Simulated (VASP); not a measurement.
Wanted: the native input for a VASP 6.6.1 run.

```
Task                   : single point
Functional             : PBEsol
Potentials or basis    : VASP PAW PBE potentials, release 64 (Ta_pv, N)
Cutoff                 : 520 eV
k mesh                 : 20 × 20 × 20
Occupations            : gaussian, width 0.15 eV
Spin                   : no spin polarisation
Dipole correction      : no
Further INCAR settings : ALGO = Normal; EDIFF = 1e-07; NBANDS = 15
```

The structure of TaN lies in POSCAR:

```
TaN
1.0
    0.0000000000      2.2067287105      2.2067287105
    2.2067287105      0.0000000000      2.2067287105
    2.2067287105      2.2067287105      0.0000000000
Ta N
1 1
Direct
    0.5000000000      0.5000000000      0.5000000000
    0.0000000000      0.0000000000      0.0000000000
```

These files were run (other wordings do the same):

INCAR

```
  PREC = Accurate
  ENCUT = 520
  EDIFF = 1E-7
  ISMEAR = 0
  SIGMA = 0.15
  LREAL = False
  LASPH = True
  NELM = 80
  ALGO = Normal
  ISIF = 2
  LWAVE = False
  LCHARG = True
  GGA = PS
  LELF = True
  LVHAR = True
  NBANDS = 15
```

KPOINTS

```
regular mesh
0
Gamma
  20 20 20
```

Potentials or basis: VASP PAW PBE potentials, release 64 (Ta_pv, N).

The run is started by

```console
$ cat potpaw_PBE.64/Ta_pv/POTCAR potpaw_PBE.64/N/POTCAR > POTCAR
$ mpirun -np 1 vasp_std > vasp.out
```

Results of the run:

The pressure is -7.8 GPa and the band gap on the k mesh is zero (bands 8 and 9 overlap by 3.97 eV).

Caveat: the cell stands under tension; the PAW data sets were made with another functional, which shifts forces and pressure a little; spin-orbit coupling is left out, which moves the levels of the heavy elements.

It took 31 s on 1 thread of Intel(R) Xeon(R) 6975P-C (Granite Rapids), with other jobs on the host, peak memory 0.2 GiB.
